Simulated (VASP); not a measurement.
A run of VASP 6.6.1 is set up as follows.

INCAR

```
  ALGO = Normal
  DIPOL = 0.5 0.5 0.660
  EDIFF = 1E-6
  ENCUT = 1010
  GGA = PE
  GGA_COMPAT = F
  IDIPOL = 3
  ISIF = 2
  ISMEAR = 0
  IVDW = 12
  LASPH = T
  LCHARG = F
  LDIPOL = T
  LREAL = F
  LWAVE = F
  NBANDS = 11
  NELM = 120
  NELMDL = -8
  PREC = Accurate
  SIGMA = 0.1
```

The input KPOINTS:

```
k-points
0
Gamma
  4 4 1
```

POSCAR

```
HF
1.0
    5.5001966168      0.0000000000      0.0000000000
   -2.7500983084      4.7633099959      0.0000000000
    0.0000000000      0.0000000000     22.7178917320
F H
1 1
Direct
    0.4536201618      0.8481330721      0.6710688540
    0.4335091853      0.6942406832      0.6483862885
```

Potentials or basis: VASP PAW PBE potentials, release 64 (F_h, H_h).

Launch:

```sh
$ cat potpaw_PBE.64/F_h/POTCAR potpaw_PBE.64/H_h/POTCAR > POTCAR
$ mpirun -np 1 vasp_std > vasp.out
```

Task: Predict the largest force.

Result: 0.894 eV/Å.

Task: Predict the dispersion energy per atom.

Result: -0.002 eV.

Task: Predict the gap between the frontier levels.

Result: 7.74 eV.

Forces on the atoms (eV/Å):
```
F    0.274 -0.641 -0.560
H   -0.274  0.641  0.560
```

Cost: the PBE+D3(BJ) single point behind this (2 atoms in its input) took 9.8 min (wall time) on one MPI rank of Intel Xeon Platinum 8375C (Ice Lake). The host was shared with other jobs.
